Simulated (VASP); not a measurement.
Runs of VASP 6.6.1 on Sc. The structure is that of space group P6_3/mmc (No. 194), or close to it. The cells are those of the table. 

| task | cell | cutoff (eV) | smearing | gap on the mesh (eV) | pressure (GPa) | relaxed volume (Å³/atom) |
| --- | --- | --- | --- | --- | --- | --- |
| single point | a = 3.319, b = 3.319, c = 5.162 Å, angles 90.0, 90.0, 120.0°, 2 atoms | 520 | gaussian 0.1 eV | none | 0.0 | - |
| relaxation of cell and atoms | relaxed from a = 3.291, b = 3.291, c = 5.333 Å, angles 90.0, 90.0, 120.0°, 2 atoms | 600 | gaussian 0.1 eV | none | 0.0 | (a) |
| relaxation of cell and atoms | relaxed from a = 3.319, b = 3.319, c = 5.162 Å, angles 90.0, 90.0, 120.0°, 2 atoms | 600 | fermi-dirac 0.15 eV | none | 0.0 | 24.86 |
| single point | a = 3.317, b = 3.317, c = 5.209 Å, angles 90.0, 90.0, 120.0°, 2 atoms | 520 | fermi-dirac 0.15 eV | none | 0.0 | - |

Alike in all rows: level PBE; potentials or basis VASP PAW PBE potentials, release 64 (Sc_sv); no spin polarisation; k mesh 15 × 15 × 8.

**Question.** Estimate the missing entries.

**Answer.** (a) 24.67.

A gap of «none» marks levels without a gap at the run's occupations.

Wall-clock times with 2 atoms in the input: PBE single point (2 runs), 3.1 to 3.2 min each; PBE cell relaxation (2 runs), 15 to 19 min each. They ran on one MPI rank of Intel Xeon 8259CL. Launch command: `mpirun -np 1 vasp_std > vasp.out`. This isn't a like-for-like benchmark. The hosts were shared, so the times are rough.
